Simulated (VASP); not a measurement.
Runs of VASP 6.6.1 on Bi. The structure is that of space group Fm-3m (No. 225), or close to it. The cells are those of the table. 

```tsv
cell	gap on the mesh (eV)	pressure (GPa)
a = 4.925 Å, angles 33.9°, 2 atoms	none	152.5
a = 5.393 Å, angles 34.2°, 2 atoms	none	43.0
a = 5.642 Å, angles 34.0°, 2 atoms	none	(a)
a = 5.843 Å, angles 34.1°, 2 atoms	none	(b)
a = 5.157 Å, angles 34.1°, 2 atoms	none	84.1
```

Alike in all rows: task single point; level PBE; potentials or basis VASP PAW PBE potentials, release 64 (Bi_d); no spin polarisation; k mesh 11 × 11 × 11; cutoff (eV) 520; smearing fermi-dirac 0.05 eV.

Task: Estimate the missing entries.

Result: (a) 20.9; (b) 8.5.

Caveats: the cell stands under pressure; spin-orbit coupling is left out, which moves the levels of the heavy elements.

A k mesh can miss the band edges, and the runs leave out spin-orbit coupling on Bi.

A gap of «none» marks levels without a gap at the run's occupations.

Run times: 5 timed runs behind this (PBE single point; inputs of 2 atoms) took 5.2 to 8.3 min of wall time each (median 6 min), on one MPI rank of AMD EPYC 7R13. Launch command: `mpirun -np 1 vasp_std > vasp.out`. The hosts were shared with other jobs, which can slow a run.
